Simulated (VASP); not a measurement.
Runs of VASP 6.6.1 on Zr. The structure is that of space group Im-3m (No. 229), or close to it. The cells are those of the table. This isn't the form of Zr at room conditions, which is hcp.

```tsv
cell	gap on the mesh (eV)	pressure (GPa)
a = 3.156 Å, angles 109.2, 109.2, 110.0°, 1 atom	none	-8.2
a = 3.093 Å, angles 110.0, 110.0, 108.4°, 1 atom	none	-3.8
a = 3.198 Å, angles 108.7, 108.7, 111.1°, 1 atom	none	(a)
a = 3.167 Å, angles 110.3, 110.3, 107.9°, 1 atom	none	-8.8
```

Alike in all rows: task electric field gradients; level PBEsol; potentials or basis VASP PAW PBE potentials, release 64 (Zr_sv); no spin polarisation; k mesh 14 × 14 × 14; cutoff (eV) 400; smearing fermi-dirac 0.08 eV.

Fill in the values left out.

(a) -10.5.

Caveats: the cell stands under tension; the PAW data sets were made with another functional, which shifts forces and pressure a little.

A k mesh can miss the band edges, and the runs leave out spin-orbit coupling on Zr.

A gap of «none» marks levels without a gap at the run's occupations.

Timing: 4 timed runs behind this needed 31 s to 1.7 min of wall time each, on one MPI rank of AMD EPYC 7571 or Intel Xeon Platinum 8259CL (Skylake/Cascade Lake). Launch command: `mpirun -np 1 vasp_std > vasp.out`. The hosts were shared with other jobs.
